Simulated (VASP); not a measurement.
# CoO (Pm-3m) in VASP: further runs

CoO is run at these levels: PBEsol+U; tasks: single point.

Program: VASP 6.6.1. These are calculated values, not measurements. Logs are shortened: lines on timing, memory, paths and dates and some standing lists are left out, and cuts for length are marked.

## Step 1: The cell of the first run

Symmetry: Pm-3m, No. 221, cubic system. Conventional cell: a = 2.572 Å, b = 2.572 Å, c = 2.572 Å, α = 90.00°, β = 90.00°, γ = 90.00°. Within 2.9 Å of Co (site symmetry m-3m) lie 8 O at 2.23 Å and 6 Co at 2.57 Å. O (site symmetry m-3m) has 8 Co at 2.23 Å and 6 O at 2.57 Å within 2.9 Å.

## Step 2: Single point, PBEsol+U, collinear spin, antiferromagnetic start

Input file INCAR:

```
ALGO = Normal
EDIFF = 1E-7
ENCUT = 520
GGA = PS
ISIF = 2
ISMEAR = 0
ISPIN = 2
LASPH = True
LCHARG = True
LDAU = True
LDAUJ = 0 0
LDAUL = 2 -1
LDAUPRINT = 1
LDAUTYPE = 2
LDAUU = 7 0
LELF = True
LMAXMIX = 4
LORBIT = 11
LREAL = False
LVHAR = True
LWAVE = False
MAGMOM = 3 -3 0 0
NBANDS = 27
NELM = 150
PREC = Accurate
SIGMA = 0.05
```

Input file KPOINTS:

```
k-points
0
Gamma
  16 16 8
```

Input file POSCAR:

```
CoO
1.0
    2.5724608895      0.0000000000      0.0000000000
    0.0000000000      2.5724608895      0.0000000000
    0.0000000000      0.0000000000      5.1449217790
Co O
2 2
Direct
    0.0000000000      0.0000000000      0.0000000000
    0.0000000000      0.0000000000      0.5000000000
    0.5000000000      0.5000000000      0.2500000000
    0.5000000000      0.5000000000      0.7500000000
```

Potentials or basis: VASP PAW PBE potentials, release 64 (Co, O).

On the command line:

```
$ cat potpaw_PBE.64/Co/POTCAR potpaw_PBE.64/O/POTCAR > POTCAR
$ mpirun -np 1 vasp_std > vasp.out
```

OUTCAR:

```text
EDIFF = 1E-7
   ENCUT = 520
   GGA = PS
   ISIF = 2
   ISMEAR = 0
   ISPIN = 2
   LASPH = True
   LORBIT = 11
   LREAL = False
   NELM = 150
   PREC = Accurate

 ion  position               nearest neighbor table
   1  0.000  0.000  0.000-   3 2.23   4 2.23   3 2.23   4 2.23   3 2.23   4 2.23   3 2.23   4 2.23
                             2 2.57   2 2.57
   2  0.000  0.000  0.500-   3 2.23   4 2.23   3 2.23   4 2.23   3 2.23   4 2.23   3 2.23   4 2.23
                             1 2.57   1 2.57
   3  0.500  0.500  0.250-   1 2.23   2 2.23   1 2.23   2 2.23   1 2.23   2 2.23   1 2.23   2 2.23

   4  0.500  0.500  0.750-   1 2.23   2 2.23   1 2.23   2 2.23   1 2.23   2 2.23   1 2.23   2 2.23

  LATTYP: Found a simple tetragonal cell.
 ALAT       =     2.5724608895
 C/A-ratio  =     2.0000000000

  Lattice vectors:

 A1 = (   2.5724608895,   0.0000000000,   0.0000000000)
 A2 = (   0.0000000000,   2.5724608895,   0.0000000000)
 A3 = (   0.0000000000,   0.0000000000,   5.1449217790)

Analysis of symmetry for initial positions (statically):
=====================================================================
 Subroutine PRICEL returns following result:

  LATTYP: Found a simple cubic cell.
 ALAT       =     2.5724608895
[... 12 lines left out ...]
 Subroutine GETGRP returns: Found 16 space group operations
 (whereof 16 operations were pure point group operations)
 out of a pool of 16 trial point group operations.

The static configuration has the point symmetry D_4h.

Analysis of symmetry for dynamics (positions and initial velocities):
=====================================================================
 Subroutine PRICEL returns following result:

  LATTYP: Found a simple cubic cell.
 ALAT       =     2.5724608895
[... 12 lines left out ...]
 Subroutine GETGRP returns: Found 16 space group operations
[... 228 lines left out ...]
  o =  0.0960  v =  0.0000  0.0267 -0.0000  0.9996  0.0000  0.0000  0.0000  0.0000  0.0000  0.0000      0.0000  0.0000  0.0000  0.0000  0.0000  0.0000  0.0000  0.0000  0.0000  0.0000
  o =  0.0991  v =  1.0000  0.0000  0.0000  0.0000  0.0000  0.0000  0.0000  0.0000  0.0000  0.0000      0.0000  0.0000  0.0000  0.0000  0.0000  0.0000  0.0000  0.0000  0.0000  0.0000
  o =  0.9698  v =  0.0000 -0.0000 -1.0000 -0.0000 -0.0000  0.0000  0.0000  0.0000  0.0000  0.0000      0.0000  0.0000  0.0000  0.0000  0.0000  0.0000  0.0000  0.0000  0.0000  0.0000
  o =  0.9721  v =  0.0000 -0.0000 -0.0000 -0.0000  1.0000  0.0000  0.0000  0.0000  0.0000  0.0000      0.0000  0.0000  0.0000  0.0000  0.0000  0.0000  0.0000  0.0000  0.0000  0.0000
  o =  0.9765  v =  0.0000  0.0000  0.0000  0.0000  0.0000  0.0000  0.0000 -0.0000  0.0000  1.0000      0.0000  0.0000  0.0000  0.0000  0.0000  0.0000  0.0000  0.0000  0.0000  0.0000
  o =  0.9783  v =  0.0000  0.0000  0.0000  0.0000  0.0000  0.0000  0.0000 -1.0000  0.0000 -0.0000      0.0000  0.0000  0.0000  0.0000  0.0000  0.0000  0.0000  0.0000  0.0000  0.0000
  o =  1.0099  v =  0.0000  0.0000  0.0000  0.0000  0.0000  1.0000  0.0000  0.0000  0.0000  0.0000      0.0000  0.0000  0.0000  0.0000  0.0000  0.0000  0.0000  0.0000  0.0000  0.0000
  o =  1.0108  v =  0.0000  0.0000  0.0000  0.0000  0.0000  0.0000  0.0110  0.0000  0.9999 -0.0000      0.0000  0.0000  0.0000  0.0000  0.0000  0.0000  0.0000  0.0000  0.0000  0.0000
  o =  1.0108  v =  0.0000  0.0000  0.0000  0.0000  0.0000  0.0000  0.9999  0.0000 -0.0110 -0.0000      0.0000  0.0000  0.0000  0.0000  0.0000  0.0000  0.0000  0.0000  0.0000  0.0000

 number of electron      30.0000048 magnetization       0.0000000

 Free energy of the ion-electron system (eV)
  ---------------------------------------------------
  ext. energy  EPLUGINS =         0.00000000
  ---------------------------------------------------
  free energy    TOTEN  =       -22.85537243 eV

  energy without entropy =      -22.85537243  energy(sigma->0) =      -22.85537243

 E-fermi :   8.7677     XC(G=0): -13.4691

 val. band max:        8.4505473290   @ k =   0.5000   0.0000   0.5000
 cond. band min:      10.7416245037   @ k =   0.0000   0.0000   0.0000
 fundamental gap:      2.2910771747
 Fermi energy:         8.7677358951

 spin component 1

 k-point     1 :       0.0000    0.0000    0.0000
  band No.  band energies     occupation
      1     -10.7559      1.00000
      2      -9.2438      1.00000
      3      -0.0133      1.00000
      4       1.6950      1.00000
      5       1.8560      1.00000
      6       1.8560      1.00000
[... 1433 lines left out ...]
     26      26.6401      0.00000
     27      28.0051      0.00000

 [... further k-points ...]
[... 5 lines left out ...]
  --------------------------------------------------------------------------------------
  -------------------------------------------------------------------------------------
  Total        0.5616489      0.5616489      0.7315502      0.0000000      0.0000000     -0.0000000
  in kB       26.4301200     26.4301200     34.4253506      0.0000000      0.0000000     -0.0000000
  external PRESSURE =      29.0951969 kB  Pullay stress =       0.0000000 kB

 VOLUME and BASIS-vectors are now :
 -----------------------------------------------------------------------------
  energy-cutoff  :      520.00
  volume of cell :       34.05
      direct lattice vectors                 reciprocal lattice vectors
     2.572460889  0.000000000  0.000000000     0.388732829  0.000000000  0.000000000
     0.000000000  2.572460889  0.000000000     0.000000000  0.388732829  0.000000000
     0.000000000  0.000000000  5.144921779     0.000000000  0.000000000  0.194366415

 POSITION                                       TOTAL-FORCE (eV/Angst)
 -----------------------------------------------------------------------------------
      0.00000      0.00000      0.00000         0.000000     -0.000000      0.000000
      0.00000      0.00000      2.57246        -0.000000      0.000000      0.000000
      1.28623      1.28623      1.28623         0.000000     -0.000000      0.000000
      1.28623      1.28623      3.85869         0.000000     -0.000000     -0.000000
 -----------------------------------------------------------------------------------
    total drift:                                0.000000      0.000000      0.000000

  FREE ENERGIE OF THE ION-ELECTRON SYSTEM (eV)
  ---------------------------------------------------
  free  energy   TOTEN  =       -22.8553724283 eV

  energy  without entropy=      -22.8553724283  energy(sigma->0) =      -22.85537243

 total charge

# of ion       s       p       d       tot
------------------------------------------
    1        0.315   0.395   7.191   7.901
    2        0.315   0.395   7.191   7.901
    3        1.563   3.428   0.000   4.991
    4        1.563   3.428   0.000   4.991
--------------------------------------------------
tot          3.754   7.647  14.382  25.783

 magnetization (x)

# of ion       s       p       d       tot
------------------------------------------
    1        0.008   0.006   2.749   2.763
    2       -0.008  -0.006  -2.749  -2.763
    3        0.000   0.000   0.000   0.000
    4        0.000   0.000   0.000   0.000
--------------------------------------------------
tot          0.000   0.000   0.000   0.000
```

stdout:

```text
POSCAR found type information on POSCAR CoO
 POSCAR found :  2 types and       4 ions
 scaLAPACK will be used
 -----------------------------------------------------------------------------
|                                                                             |
|                                                                             |
|     You enforced a specific xc type in the INCAR file but a different       |
|     I HOPE YOU KNOW WHAT YOU ARE DOING!                                     |
|                                                                             |
 -----------------------------------------------------------------------------

 LDA part: xc-table for (Slater+PW92), standard interpolation
 POSCAR, INCAR and KPOINTS ok, starting setup
 FFT: planning ... GRIDC
 FFT: planning ... GRID_SOFT
 FFT: planning ... GRID
 WAVECAR not read
 entering main loop
```

Wall time 14 min (1 thread of AMD EPYC 7R43 (Zen 3), shared host); peak memory 0.34 GiB.

What came out:

* Free energy: -22.8554 eV
* Pressure: 2.9 GPa
* Band gap on the k mesh: 2.29 eV
* Net moment: 0.00 μB per cell
* Site moments: Co +2.76, -2.76; O +0.00 μB
* Valence electrons inside the program's atomic spheres: Co 7.90; O 4.99

Stress tensor (GPa, compression positive):
```
2.64 0.00 0.00
0.00 2.64 0.00
0.00 0.00 3.44
```

Eigenvalues of the final occupation matrices:
| site | spin | trace | eigenvalues |
| --- | --- | --- | --- |
| site 1 d | 1 | 4.99 | 0.98 0.98 1.01 1.01 1.01 |
| site 1 d | 2 | 2.23 | 0.10 0.10 0.10 0.97 0.97 |
| site 2 d | 1 | 2.23 | 0.10 0.10 0.10 0.97 0.97 |
| site 2 d | 2 | 4.99 | 0.98 0.98 1.01 1.01 1.01 |

Caveat: the PAW data sets were made with another functional, which shifts forces and pressure a little. A k mesh can miss the band edges.

## Step 3: Single point, PBEsol+U, collinear spin, ferromagnetic start

Input file INCAR:

```
SYSTEM = CoO
  ALGO = Normal
  EDIFF = 1E-6
  ENCUT = 700
  GGA = PS
  GGA_COMPAT = .False.
  ISIF = 2
  ISMEAR = 0
  ISPIN = 2
  LASPH = .True.
  LCHARG = .True.
  LDAU = .True.
  LDAUJ = 0 0
  LDAUL = 2 -1
  LDAUPRINT = 1
  LDAUTYPE = 2
  LDAUU = 7 0
  LELF = .True.
  LMAXMIX = 4
  LORBIT = 11
  LREAL = .False.
  LVHAR = .True.
  LWAVE = .False.
  MAGMOM = 3 0
  NBANDS = 22
  NELM = 200
  PREC = Accurate
  SIGMA = 0.05
```

Input file KPOINTS:

```
k-points
0
Gamma
  16 16 16
  0 0 0
```

Input file POSCAR:

```
CoO
1.0
    2.5724608895      0.0000000000      0.0000000000
    0.0000000000      2.5724608895      0.0000000000
    0.0000000000      0.0000000000      2.5724608895
Co O
1 1
Direct
    0.0000000000      0.0000000000      0.0000000000
    0.5000000000      0.5000000000      0.5000000000
```

Potentials or basis: VASP PAW PBE potentials, release 64 (Co_sv, O).

On the command line:

```
$ cat potpaw_PBE.64/Co_sv/POTCAR potpaw_PBE.64/O/POTCAR > POTCAR
$ mpirun -np 1 vasp_std > vasp.out
```

OUTCAR:

```text
SYSTEM = CoO
   EDIFF = 1E-6
   ENCUT = 700
   GGA = PS
   ISIF = 2
   ISMEAR = 0
   ISPIN = 2
   LASPH = .True.
   LORBIT = 11
   LREAL = .False.
   NELM = 200
   PREC = Accurate

 ion  position               nearest neighbor table
   1  0.000  0.000  0.000-   2 2.23   2 2.23   2 2.23   2 2.23   2 2.23   2 2.23   2 2.23   2 2.23

   2  0.500  0.500  0.500-   1 2.23   1 2.23   1 2.23   1 2.23   1 2.23   1 2.23   1 2.23   1 2.23

  LATTYP: Found a simple cubic cell.
 ALAT       =     2.5724608895

  Lattice vectors:

 A1 = (   2.5724608895,   0.0000000000,   0.0000000000)
[... 1453 lines left out ...]

 VOLUME and BASIS-vectors are now :
 -----------------------------------------------------------------------------
  energy-cutoff  :      700.00
  volume of cell :       17.02
      direct lattice vectors                 reciprocal lattice vectors
     2.572460889  0.000000000  0.000000000     0.388732829  0.000000000  0.000000000
     0.000000000  2.572460889  0.000000000     0.000000000  0.388732829  0.000000000
     0.000000000  0.000000000  2.572460889     0.000000000  0.000000000  0.388732829

 POSITION                                       TOTAL-FORCE (eV/Angst)
 -----------------------------------------------------------------------------------
      0.00000      0.00000      0.00000         0.000000      0.000000      0.000000
      1.28623      1.28623      1.28623         0.000000      0.000000      0.000000
 -----------------------------------------------------------------------------------
    total drift:                                0.000000      0.000000     -0.000000

  FREE ENERGIE OF THE ION-ELECTRON SYSTEM (eV)
  ---------------------------------------------------
  free  energy   TOTEN  =       -10.5140806031 eV

  energy  without entropy=      -10.5140806031  energy(sigma->0) =      -10.51408060

 total charge

# of ion       s       p       d       tot
------------------------------------------
    1        2.154   6.075   6.724  14.953
    2        1.555   3.451   0.000   5.006
--------------------------------------------------
tot          3.709   9.526   6.724  19.959

 magnetization (x)

# of ion       s       p       d       tot
------------------------------------------
    1        0.009   0.011   2.708   2.728
    2        0.021   0.180   0.000   0.201
--------------------------------------------------
tot          0.031   0.191   2.708   2.929
```

OSZICAR:

```text
N       E                     dE             d eps       ncg     rms          rms(c)
DAV:   1     0.270062097049E+03    0.27006E+03   -0.15056E+04 18844   0.311E+03
DAV:   2     0.223217994130E+01   -0.26783E+03   -0.25306E+03 21764   0.728E+02
DAV:   3    -0.973362895684E+01   -0.11966E+02   -0.11892E+02 20866   0.134E+02
DAV:   4    -0.982869189470E+01   -0.95063E-01   -0.95033E-01 16654   0.101E+01
DAV:   5    -0.983137988447E+01   -0.26880E-02   -0.26880E-02 20448   0.184E+00    0.143E+01
DAV:   6    -0.909735373865E+01    0.73403E+00   -0.19093E+01 21872   0.853E+01    0.229E+01
DAV:   7    -0.989542509046E+01   -0.79807E+00   -0.30242E+00 17332   0.359E+01    0.102E+01
DAV:   8    -0.102324535137E+02   -0.33703E+00   -0.25833E-01 19274   0.628E+00    0.540E+00
DAV:   9    -0.104861729078E+02   -0.25372E+00   -0.17600E-01 17664   0.575E+00    0.126E+00
DAV:  10    -0.105102328515E+02   -0.24060E-01   -0.35418E-02 18574   0.212E+00    0.337E-01
DAV:  11    -0.105132221651E+02   -0.29893E-02   -0.61706E-03 17836   0.780E-01    0.165E-01
DAV:  12    -0.105138856379E+02   -0.66347E-03   -0.37206E-04 18048   0.249E-01    0.104E-01
DAV:  13    -0.105140750816E+02   -0.18944E-03   -0.23605E-04 17810   0.161E-01    0.399E-02
DAV:  14    -0.105140799940E+02   -0.49124E-05   -0.28817E-05 18000   0.598E-02    0.548E-03
DAV:  15    -0.105140806031E+02   -0.60907E-06   -0.76241E-07 11194   0.990E-03
   1 F= -.10514081E+02 E0= -.10514081E+02  d E =-.579982E-38  mag=     3.0000
```

It took 2.8 min on 1 thread of Intel Xeon Platinum 8259CL at 2.50GHz (Skylake/Cascade Lake), shared host; peak memory 0.26 GiB.

Results:

| Quantity | Value |
| --- | --- |
| Free energy | -10.5141 eV |
| Pressure | 11.3 GPa |
| Band gap on the k mesh | 1.72 eV (least direct gap 2.98 eV) |
| Net moment | 3.00 μB per cell |
| Site moments | Co +2.73; O +0.20 μB |
| Valence electrons inside the program's atomic spheres | Co 14.95; O 5.01 |

Levels at points of the mesh, in eV from the valence-band top:
Spin up:
| k point | band 11 | band 12 | band 13 | band 14 | band 15 | band 16 |
| --- | --- | --- | --- | --- | --- | --- |
| (0.00, 0.00, 0.00) | -1.67 | -1.67 | -1.67 | 1.72 | 15.30 | 15.30 |
| (0.50, 0.00, 0.00) | -3.23 | 0.00 | 0.00 | 7.06 | 9.33 | 16.95 |
| (0.50, 0.50, 0.00) | -5.61 | -3.74 | -0.59 | 5.84 | 12.35 | 12.35 |
| (0.50, 0.50, 0.50) | -1.08 | -1.08 | -1.08 | 7.22 | 7.22 | 7.22 |
Spin down:
```
           k point  band 6  band 7  band 8  band 9  band 10  band 11  band 12  band 13  band 14  band 15
(0.00, 0.00, 0.00)   -4.80   -4.80   -1.25   -1.25    -1.25     2.44     4.22     4.23     4.23    15.83
(0.50, 0.00, 0.00)   -8.12   -4.45   -1.56   -1.56    -1.54     4.36     4.92     4.93     7.59    10.15
(0.50, 0.50, 0.00)   -5.25   -5.25   -4.20   -1.79    -0.19     2.90     3.27     3.27     6.93    12.94
(0.50, 0.50, 0.50)   -5.14   -5.14   -5.14   -1.75    -1.75     5.31     5.32     5.32     7.76     7.76
```

Eigenvalues of the final occupation matrices:
```csv
site,spin,trace,eigenvalues
site 1 d,1,4.73,0.93 0.93 0.96 0.96 0.96
site 1 d,2,2.02,0.06 0.06 0.06 0.91 0.91
```

Caveat: the cell stands under pressure; the PAW data sets were made with another functional, which shifts forces and pressure a little; a cell with one magnetic atom can't hold antiferromagnetic order, which such compounds often take.
